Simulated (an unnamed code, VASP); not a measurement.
# Two plane-wave programs on TiAl

File INCAR:

```
PREC = Accurate ; ENCUT = 500
EDIFF = 1E-6 ; ISMEAR = 0
SIGMA = 0.1 ; LREAL = False
LASPH = True ; NELM = 120
ALGO = Normal ; ISIF = 2
LWAVE = False ; LCHARG = True
GGA = PE ; LELF = True
LVHAR = True ; NBANDS = 14
GGA_COMPAT = False
```

Contents of KPOINTS:

```
regular mesh
0
Gamma
  14 16 8
```

File POSCAR:

```
TiAl
1.0
    2.7777749784      0.0860178670     -0.0521268274
   -1.3143938312      2.3639556497      0.0406890019
   -0.0850475489      0.0275539089      4.6640487510
Ti Al
1 1
Direct
    0.0421439093      0.0583257705      0.0025288136
    0.2911894240      0.6083408962      0.4974711864
```

Input for the unnamed code:

```yaml
crystal:
  lattice:
    - [2.7777749784, 0.086017867, -0.0521268274]
    - [-1.3143938312, 2.3639556497, 0.0406890019]
    - [-0.0850475489, 0.0275539089, 4.664048751]
  atoms:
    - { symbol: Ti, position: [0.0421439093, 0.0583257705, 0.0025288136] }
    - { symbol: Al, position: [0.291189424, 0.6083408962, 0.4974711864] }
basis:
  ecutwfc: 420
kpoints:
  mp_grid: { grid: [14, 16, 8] }
hamiltonian:
  xc: pbe
scf:
  occupations: { method: gaussian, width: 0.1 }
output:
  forces: true
  stress: true
  eigenvalues: true
```

Change from the starting cell: all atoms moved at random, cell strained at random.

Alike in both runs: task single point; functional PBE; k mesh 14 × 16 × 8; occupations gaussian, width 0.1 eV; no spin polarisation.

|  | VASP | unnamed code |
| --- | --- | --- |
| version | VASP 6.6.1 | unnamed code |
| potentials or method | VASP PAW PBE potentials, release 64 (Ti_sv, Al) | scalar-relativistic, plane waves, PAW |
| plane-wave cutoff (eV) | 500 | 420 |
| valence electrons in the cell | 15 | 15 |

|  | VASP | unnamed code | unnamed code less VASP |
| --- | --- | --- | --- |
| gap on the k mesh at the Fermi level (eV) | none | none | - |
| pressure (GPa) | 9.0 | 9.2 | +0.15 |
| traceless stress, the component that is largest in VASP (GPa) | 5.16 | 5.18 | +0.029 |
| rms of the force components (eV/Å) | 0.448 | 0.449 | +0.0008 |

Atom by atom the forces differ by 0.001 eV/Å (rms over components). A gap of «none» marks a metal or a gap that the smearing closes.
